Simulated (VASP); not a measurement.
Write the native input for VASP 6.6.1 that does the following.

* Task: single point
* Functional: PBE
* Potentials or basis: VASP PAW PBE potentials, release 64 (Ta_pv, Rh_pv, N)
* Cutoff: 520 eV
* k mesh: 8 × 8 × 8
* Occupations: gaussian, width 0.1 eV
* Spin: no spin polarisation
* Dipole correction: no
* Further INCAR settings: ALGO = Normal; EDIFF = 1e-06; NBANDS = 48

The structure of TaRh3N4 lies in POSCAR:

```
TaRh3N4
1.0
    4.6487727090      0.0000000000      0.0000000000
    0.0000000000      4.6487727090      0.0000000000
    0.0000000000      0.0000000000      4.6487727090
Ta Rh N
1 3 4
Direct
    0.5000000000      0.5000000000      0.5000000000
    0.0000000000      0.0000000000      0.5000000000
    0.0000000000      0.5000000000      0.0000000000
    0.5000000000      0.0000000000      0.0000000000
    0.7458792538      0.7458792538      0.2541207462
    0.7458792538      0.2541207462      0.7458792538
    0.2541207462      0.7458792538      0.7458792538
    0.2541207462      0.2541207462      0.2541207462
```

The cell was generated, and may not be a known phase.

One way to write it, as run:

INCAR

```
SYSTEM = TaRh3N4
PREC = Accurate
ENCUT = 520
EDIFF = 1E-6
ISMEAR = 0
SIGMA = 0.1
LREAL = .False.
LASPH = .True.
NELM = 60
ALGO = Normal
ISIF = 2
LWAVE = .False.
LCHARG = .False.
GGA = PE
NBANDS = 48
```

KPOINTS

```
Automatic mesh
0
Gamma
  8 8 8
  0 0 0
```

Potentials or basis: VASP PAW PBE potentials, release 64 (Ta_pv, Rh_pv, N).

The run is started by

```console
$ cat potpaw_PBE.64/Ta_pv/POTCAR potpaw_PBE.64/Rh_pv/POTCAR potpaw_PBE.64/N/POTCAR > POTCAR
$ mpirun -np 1 vasp_std > vasp.out
```

It gave:

The pressure is 0.3 GPa and the largest force is 0.063 eV/Å. The band gap on the k mesh is zero (bands 38 and 39 overlap by 0.61 eV).

Caveat: spin-orbit coupling is left out, which moves the levels of the heavy elements.

It took 3.9 min on 1 thread of Intel Xeon 8259CL, on a shared host, peak memory 0.27 GiB.
